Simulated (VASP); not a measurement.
A run of VASP 6.6.1 is set up as follows.

POSCAR

```
BP
1.0
    3.2037500377      0.0000000000      0.0000000000
   -1.6018750188      2.7745289200      0.0000000000
    0.0000000000      0.0000000000     24.6000000000
B P
1 1
Direct
    0.3333333333      0.6666666667      0.3333333333
    0.6666666667      0.3333333333      0.3333333333
```

File INCAR.step1:

```
ALGO = Normal
DIPOL = 0.5 0.5 0.333
EDIFF = 1E-5
ENCUT = 460
GGA = PE
GGA_COMPAT = F
IDIPOL = 3
ISMEAR = 0
LASPH = T
LCHARG = F
LDIPOL = T
LREAL = F
LWAVE = T
NBANDS = 11
NELM = 120
NELMDL = -8
PREC = Accurate
SIGMA = 0.01
```

INCAR.step2

```
ALGO = Normal
DIPOL = 0.5 0.5 0.333
EDIFF = 1E-6
ENCUT = 460
GGA_COMPAT = F
IDIPOL = 3
ISIF = 2
ISMEAR = 0
ISTART = 1
LASPH = T
LCHARG = F
LDIPOL = T
LMIXTAU = T
LREAL = F
LWAVE = F
METAGGA = R2SCAN
NBANDS = 11
NELM = 120
PREC = Accurate
SIGMA = 0.01
```

KPOINTS

```
k-points
0
Gamma
  9 9 1
```

Potentials or basis: VASP PAW PBE potentials, release 64 (B, P).

Command:

```sh
$ cat potpaw_PBE.64/B/POTCAR potpaw_PBE.64/P/POTCAR > POTCAR
$ cp INCAR.step1 INCAR
$ mpirun -np 1 vasp_std > vasp.out
$ cp INCAR.step2 INCAR
$ mpirun -np 1 vasp_std > vasp.out
```

(1) What does it give for the band gap on the k mesh?

## Answers

(1) 1.10 eV.

The r2SCAN single point behind this (2 atoms in its input) took 2.8 min of wall time on one MPI rank of Intel Xeon 8481C. The host was shared with other jobs.
